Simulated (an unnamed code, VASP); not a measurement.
**TiAl in VASP and in the unnamed code**

```
Ti Al
1.0
     2.96173    0.00000    0.00000
    -1.48087    2.56494    0.00000
     0.00000    0.00000    4.98954
Ti Al
1 1
Direct
  0.00000 0.00000 0.00000
  0.33333 0.66667 0.50000
```

Change from the starting cell: strain +0.040 along x and y, +0.080 along z, atoms carried along.

Alike in both runs: task single point; functional PBEsol; k mesh 24 × 24 × 14; occupations gaussian, width 0.15 eV; no spin polarisation.

|  | VASP | unnamed code |
| --- | --- | --- |
| version | VASP 6.6.1 | unnamed code |
| potentials or method | VASP PAW PBE potentials, release 64 (Ti_sv, Al) | scalar-relativistic, plane waves, PAW |
| plane-wave cutoff (eV) | 520 | 420 |
| valence electrons in the cell | 15 | 15 |

```tsv
	VASP	unnamed code	unnamed code less VASP
gap on the k mesh at the Fermi level (eV)	none	none	-
pressure (GPa)	-13.0	-13.0	-0.01
traceless stress, the component that is largest in VASP (GPa)	-3.81	-3.84	-0.026
```

VASP's potentials were made for PBE, not for PBEsol. A gap of «none» marks a metal or a gap that the smearing closes.

How long it took:

- unnamed code: 6 s of wall time on 2 threads of an Intel Xeon 6975P-C (Granite Rapids), started by `dft run input.yaml --threads 2 --pin off --max-ram 5120MiB --backend cpu --events-out ev --progress --plain --runs-dir out`.

Each run was timed once on a shared host, so it is rough. A time includes anything else that the run computed. The unnamed code was a development build. These times show the scale of the cost.
